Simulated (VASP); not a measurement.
Runs of VASP 6.6.1 on Al3Au. The structure is that of space group I4/mmm (No. 139), or close to it. The cells are those of the table. 

```csv
task,spin,cell,cutoff (eV),gap on the mesh (eV),pressure (GPa)
single point,off,"a = 4.844 Å, angles 131.7, 131.7, 70.7°, 4 atoms",520,none,4.9
single point,off,"a = 4.915 Å, angles 131.7, 131.7, 70.7°, 4 atoms",520,none,-0.1
single point,off,"a = 4.787 Å, angles 131.7, 131.7, 70.6°, 4 atoms",520,none,9.9
single point,off,"a = 4.885 Å, angles 131.7, 131.7, 70.7°, 4 atoms",520,none,(a)
relaxation of cell and atoms,off,"relaxed to 2 GPa from a = 4.966 Å, angles 131.9, 131.9, 70.4°, 4 atoms",600,none,2.0
single point,"non-collinear, zero start, SOC","a = 4.966 Å, angles 131.9, 131.9, 70.4°, 4 atoms",520,-,(b)
relaxation of cell and atoms,off,"relaxed from a = 4.966 Å, angles 131.9, 131.9, 70.4°, 4 atoms",600,none,0.1
single point,off,"a = 4.619 Å, angles 131.8, 131.8, 70.6°, 4 atoms",520,none,29.9
single point,off,"a = 4.694 Å, angles 131.8, 131.8, 70.6°, 4 atoms",520,none,19.9
```

Alike in all rows: level PBEsol; potentials or basis VASP PAW PBE potentials, release 64 (Au, Al); k mesh 9 × 9 × 9; smearing fermi-dirac 0.05 eV.

Question: Estimate the missing entries.

Answer: (a) 1.9; (b) -3.0.

Caveats: the PAW data sets were made with another functional, which shifts forces and pressure a little; spin-orbit coupling is left out, which moves the levels of the heavy elements (at least some runs); the cell stands under pressure (at least some runs); the cell is relaxed towards a set pressure, so the run minimises the enthalpy, not the energy (at least some runs); the cell stands under tension (at least some runs).

A k mesh can miss the band edges, and rows without SOC leave out spin-orbit coupling on Au.

A gap of «none» marks levels without a gap at the run's occupations.

Wall-clock times with 4 atoms in the input: PBEsol single point (6 runs), 38 to 77 s each on one MPI rank of Intel Xeon 6975P-C (Granite Rapids); PBEsol cell relaxation (2 runs), 2.9 to 3.1 min each on one MPI rank of Intel Xeon 6975P-C (Granite Rapids); PBEsol single point with spin-orbit coupling, 12 min on one MPI rank of Intel Xeon (Emerald Rapids). Launch command of the longest: `mpirun -np 1 vasp_ncl > vasp.out`. Each time covers all that its run computed. The hosts were shared, so the times are rough.
